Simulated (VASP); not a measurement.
# NbRu3 (P4mm) in VASP: single point with LDA

Aim: the single point of NbRu3 with LDA.

All numbers are computed with VASP 6.6.1; they aren't measurements. Logs are shortened: lines on timing, memory, paths and dates and some standing lists are left out, and cuts for length are marked.

## Step 1: The cell of the first run

It takes space group P4mm (No. 99, tetragonal). Conventional cell: a = 3.880 Å, b = 3.880 Å, c = 3.880 Å, α = 90.00°, β = 90.00°, γ = 90.00°. Within 3.5 Å of Nb (site symmetry 4mm) lie 12 Ru at 2.67 to 2.82 Å. Ru (site symmetry 2mm) has 4 Nb at 2.67 to 2.82 Å and 8 Ru at 2.74 Å within 3.5 Å. Ru (site symmetry 4mm) has 8 Ru at 2.74 Å and 4 Nb at 2.75 Å within 3.6 Å.

## Step 2: Single point, LDA

File INCAR:

```
  PREC = Accurate
  ENCUT = 500
  EDIFF = 1E-6
  ISMEAR = -1
  SIGMA = 0.01
  LREAL = False
  LASPH = True
  NELM = 120
  ALGO = Normal
  ISIF = 2
  LWAVE = False
  LCHARG = False
  NBANDS = 36
  GGA_COMPAT = False
```

File KPOINTS:

```
regular mesh
0
Gamma
  6 6 6
```

File POSCAR:

```
NbRu3
1.0
    3.8800000000      0.0000000000      0.0000000000
    0.0000000000      3.8800000000      0.0000000000
    0.0000000000      0.0000000000      3.8800000000
Nb Ru
1 3
Direct
    0.0000000000      0.0000000000      0.0257731959
    0.0000000000      0.5000000000      0.5000000000
    0.5000000000      0.0000000000      0.5000000000
    0.5000000000      0.5000000000      0.0000000000
```

Potentials or basis: VASP PAW LDA potentials, release 64 (Nb_sv, Ru_pv).

Launch:

```
$ cat potpaw_LDA.64/Nb_sv/POTCAR potpaw_LDA.64/Ru_pv/POTCAR > POTCAR
$ mpirun -np 1 vasp_std > vasp.out
```

OUTCAR:

```text
PREC = Accurate
   ENCUT = 500
   EDIFF = 1E-6
   ISMEAR = -1
   LREAL = False
   LASPH = True
   NELM = 120
   ISIF = 2

 ion  position               nearest neighbor table
   1  0.000  0.000  0.026-   2 2.67   3 2.67   2 2.67   3 2.67   4 2.75   4 2.75   4 2.75   4 2.75
                             2 2.82   3 2.82   3 2.82   2 2.82
   2  0.000  0.500  0.500-   1 2.67   1 2.67   4 2.74   4 2.74   3 2.74   3 2.74   3 2.74   4 2.74
                             4 2.74   3 2.74   1 2.82   1 2.82
   3  0.500  0.000  0.500-   1 2.67   1 2.67   4 2.74   4 2.74   2 2.74   4 2.74   4 2.74   2 2.74
                             2 2.74   2 2.74   1 2.82   1 2.82
   4  0.500  0.500  0.000-   2 2.74   3 2.74   2 2.74   3 2.74   3 2.74   3 2.74   2 2.74   2 2.74
                             1 2.75   1 2.75   1 2.75   1 2.75

  LATTYP: Found a simple cubic cell.
 ALAT       =     3.8800000000

  Lattice vectors:

 A1 = (   3.8800000000,   0.0000000000,   0.0000000000)
 A2 = (   0.0000000000,   3.8800000000,   0.0000000000)
 A3 = (   0.0000000000,   0.0000000000,   3.8800000000)

Analysis of symmetry for initial positions (statically):
=====================================================================
 Subroutine PRICEL returns:
 Original cell was already a primitive cell.

 Routine SETGRP: Setting up the symmetry group for a
 simple cubic supercell.

 Subroutine GETGRP returns: Found  8 space group operations
 (whereof  8 operations were pure point group operations)
 out of a pool of 48 trial point group operations.

The static configuration has the point symmetry C_4v.

Analysis of symmetry for dynamics (positions and initial velocities):
=====================================================================
 Subroutine PRICEL returns:
 Original cell was already a primitive cell.

 Routine SETGRP: Setting up the symmetry group for a
 simple cubic supercell.

 Subroutine GETGRP returns: Found  8 space group operations
 (whereof  8 operations were pure point group operations)
 out of a pool of 48 trial point group operations.

The dynamic configuration has the point symmetry C_4v.

 Subroutine INISYM returns: Found  8 space group operations
 (whereof  8 operations are pure point group operations),
 and found     1 'primitive' translations

----------------------------------------------------------------------------------------

                                     Primitive cell

  volume of cell :      58.4111

  direct lattice vectors                    reciprocal lattice vectors
     3.880000000  0.000000000  0.000000000     0.257731959  0.000000000  0.000000000
     0.000000000  3.880000000  0.000000000     0.000000000  0.257731959  0.000000000
     0.000000000  0.000000000  3.880000000     0.000000000  0.000000000  0.257731959
[... 93 lines left out ...]
   NFREE  =      0    steps in history (QN), initial steepest desc. (CG)
   ISIF   =      2    stress and relaxation
   ISYM   =      2    0-nonsym 1-usesym 2-fastsym
   POTIM  = 0.5000    time-step for ionic-motion
   TEBEG  =    0.0;   TEEND  =   0.0 temperature during run
   PSTRESS=    0.0 pullay stress
   NELECT =      55.0000    total number of electrons
   NUPDOWN=      -1.0000    fix difference up-down
   EMIN   =  10.00;   EMAX   =-10.00  energy-range for DOS
   EFERMI =   0.00;   METHOD = LEGACY
   ISMEAR =    -1;   SIGMA  =   0.01  broadening in eV -4-tet -1-fermi 0-gaus
   EFERMI_NEDOS =   21; number of points for ismear=-14 and -15
   IALGO  =     38    algorithm
   IMIX   =      4    mixing-type and parameters
     AMIX     =   0.40;   BMIX     =  1.00
     AMIX_MAG =   1.60;   BMIX_MAG =  1.00
  volume/ion in A,a.u.               =      14.60        98.54
  Fermi-wavevector in a.u.,A,eV,Ry     =   1.604590  3.032235 35.031031  2.574708
  Thomas-Fermi vector in A             =   2.701070
   LORBIT       =      0    0 simple, 1 ext, 2 COOP (PROOUT), +10 PAW based schemes
   GGA     = CA    functional components
   LHFCALC =     F    Hartree Fock is set to
   AEXX    =    0.0000 exact exchange contribution
   IVDW    =     0    specifies the selected vdW correction
   LEPSILON=     F    determine dielectric tensor
   LRPA    =     F    only Hartree local field effects (RPA)
 non-spin polarized calculation
  energy-cutoff  :      500.00
  volume of cell :       58.41
 maximum number of plane-waves:      1503
   NGX = 15   NGY = 15   NGZ = 15

 number of electron      54.9999978 magnetization

 Free energy of the ion-electron system (eV)
  ---------------------------------------------------
  ext. energy  EPLUGINS =         0.00000000
  ---------------------------------------------------
  free energy    TOTEN  =       -43.69706774 eV

  energy without entropy =      -43.69413180  energy(sigma->0) =      -43.69559977

 E-fermi :  12.0497     XC(G=0): -13.9088

 val. band max:       12.0435656835   @ k =   0.1667   0.3333   0.3333
 cond. band min:      12.0599434946   @ k =   0.3333   0.1667   0.1667
 fundamental gap:      0.0163778111
 Fermi energy:        12.0496939680

 k-point     1 :       0.0000    0.0000    0.0000
  band No.  band energies     occupation
      1     -42.3726      2.00000
      2     -30.5178      2.00000
      3     -30.5178      2.00000
      4     -30.5171      2.00000
      5     -30.1202      2.00000
      6     -30.1134      2.00000
[... 925 lines left out ...]
     35      16.2091      0.00000
     36      19.7438      0.00000

 [... further k-points ...]

------------------------ aborting loop because EDIFF is reached ----------------------------------------

  FORCE on cell =-STRESS in cart. coord.  units (eV):
  Direction    XX          YY          ZZ          XY          YZ          ZX
  --------------------------------------------------------------------------------------
  -------------------------------------------------------------------------------------
  Total       -3.8949665     -3.8949665     -3.8190308      0.0000000     -0.0000000      0.0000000
  in kB     -106.8363727   -106.8363727   -104.7535065      0.0000000     -0.0000000      0.0000000
  external PRESSURE =    -106.1420840 kB  Pullay stress =       0.0000000 kB

 VOLUME and BASIS-vectors are now :
 -----------------------------------------------------------------------------
  energy-cutoff  :      500.00
  volume of cell :       58.41
      direct lattice vectors                 reciprocal lattice vectors
     3.880000000  0.000000000  0.000000000     0.257731959  0.000000000  0.000000000
     0.000000000  3.880000000  0.000000000     0.000000000  0.257731959  0.000000000
     0.000000000  0.000000000  3.880000000     0.000000000  0.000000000  0.257731959

 POSITION                                       TOTAL-FORCE (eV/Angst)
 -----------------------------------------------------------------------------------
      0.00000      0.00000      0.10000         0.000000     -0.000000     -0.635751
      0.00000      1.94000      1.94000         0.000000     -0.000000      0.297879
      1.94000      0.00000      1.94000        -0.000000     -0.000000      0.297879
      1.94000      1.94000      0.00000         0.000000      0.000000      0.039993
 -----------------------------------------------------------------------------------
    total drift:                                0.000000      0.000000      0.000126

  FREE ENERGIE OF THE ION-ELECTRON SYSTEM (eV)
  ---------------------------------------------------
  free  energy   TOTEN  =       -43.6970677378 eV

  energy  without entropy=      -43.6941317968  energy(sigma->0) =      -43.69559977
```

OSZICAR:

```text
N       E                     dE             d eps       ncg     rms          rms(c)
DAV:   1     0.675873341135E+03    0.67587E+03   -0.31532E+04  2880   0.162E+03
DAV:   2    -0.180155912872E+02   -0.69389E+03   -0.67760E+03  3228   0.577E+02
DAV:   3    -0.448308999987E+02   -0.26815E+02   -0.25547E+02  4388   0.110E+02
DAV:   4    -0.462806565858E+02   -0.14498E+01   -0.14389E+01  4196   0.199E+01
DAV:   5    -0.463226780541E+02   -0.42021E-01   -0.41974E-01  4224   0.336E+00    0.212E+01
DAV:   6    -0.440043465810E+02    0.23183E+01   -0.66252E+00  3248   0.181E+01    0.542E+00
DAV:   7    -0.439721977021E+02    0.32149E-01   -0.26847E+00  5272   0.960E+00    0.468E+00
DAV:   8    -0.437017568630E+02    0.27044E+00   -0.88254E-01  4128   0.616E+00    0.144E+00
DAV:   9    -0.437062057824E+02   -0.44489E-02   -0.80907E-02  3540   0.242E+00    0.113E+00
DAV:  10    -0.436977220443E+02    0.84837E-02   -0.49605E-02  3332   0.210E+00    0.257E-01
DAV:  11    -0.436970350217E+02    0.68702E-03   -0.35419E-03  3904   0.546E-01    0.620E-02
DAV:  12    -0.436970626434E+02   -0.27622E-04   -0.26946E-04  4744   0.960E-02    0.369E-02
DAV:  13    -0.436970684519E+02   -0.58085E-05   -0.40615E-05  4820   0.450E-02    0.117E-02
DAV:  14    -0.436970677378E+02    0.71416E-06   -0.44437E-06  3028   0.140E-02
   1 F= -.43697068E+02 E0= -.43695600E+02  d E =-.293594E-02
```

Run time: 64 s. Hardware: 1 thread of Intel Xeon (Emerald Rapids), shared host; peak memory 0.18 GiB.

What came out:

```yaml
Free_energy: -43.6971 eV
Pressure: -10.6 GPa
Largest_force: 0.636 eV/Å
Band_gap_on_the_k_mesh: zero (an odd number of electrons rules out a gap without spin polarisation)
```

Forces in eV/Å, atoms in the order of the input:
```
Nb   0.000  0.000 -0.636
Ru   0.000  0.000  0.298
Ru   0.000  0.000  0.298
Ru   0.000  0.000  0.040
```

Stress tensor (GPa, compression positive):
```
-10.68   0.00   0.00
  0.00 -10.68   0.00
  0.00   0.00 -10.48
```

Caveat: the cell stands under tension.
